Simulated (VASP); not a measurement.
Runs of VASP 6.6.1 on SiC. The structure is that of space group F-43m (No. 216), or close to it. The cells are those of the table. 

| cell | gap on the mesh (eV) | pressure (GPa) | largest force (eV/Å) |
| --- | --- | --- | --- |
| a = 3.075, b = 3.098 Å, angles 59.8, 59.5, 59.8°, 2 atoms | (a) | 1.2 | 0.12 |
| a = 3.075, b = 3.086 Å, angles 59.9, 59.8, 59.9°, 2 atoms | 1.70 | 1.1 | 0.06 |
| a = 3.075, b = 3.132 Å, angles 59.4, 58.8, 59.4°, 2 atoms | 1.55 | 1.6 | 0.30 |
| a = 3.075, b = 3.144 Å, angles 59.3, 58.5, 59.3°, 2 atoms | 1.50 | 1.7 | 0.36 |
| a = 3.075, b = 2.982 Å, angles 61.0, 62.0, 61.0°, 2 atoms | 1.39 | 2.2 | 0.48 |
| a = 3.075, b = 3.155 Å, angles 59.1, 58.3, 59.1°, 2 atoms | 1.45 | 2.0 | 0.42 |
| a = 3.075, b = 3.109 Å, angles 59.6, 59.3, 59.6°, 2 atoms | 1.63 | 1.3 | 0.18 |
| a = 3.075, b = 3.028 Å, angles 60.5, 61.0, 60.5°, 2 atoms | 1.59 | (b) | 0.24 |

Alike in all rows: task single point; level r2SCAN; potentials or basis VASP PAW PBE potentials, release 64 (Si, C); no spin polarisation; k mesh 12 × 12 × 12; cutoff (eV) 520; smearing gaussian 0.05 eV.

Problem. Estimate the missing entries.

Solution. (a) 1.67; (b) 1.4.

Caveats: the PAW data sets were made with another functional, which shifts forces and pressure a little.

A k mesh can miss the band edges.

Time and hardware: 8 timed runs behind this (r2SCAN single point; inputs of 2 atoms) took 4.4 to 7.2 min of wall time each (median 5.2 min), on one MPI rank of AMD EPYC 7R43 (Zen 3). Launch command: `mpirun -np 1 vasp_std > vasp.out`. The hosts were shared, so the times are rough.
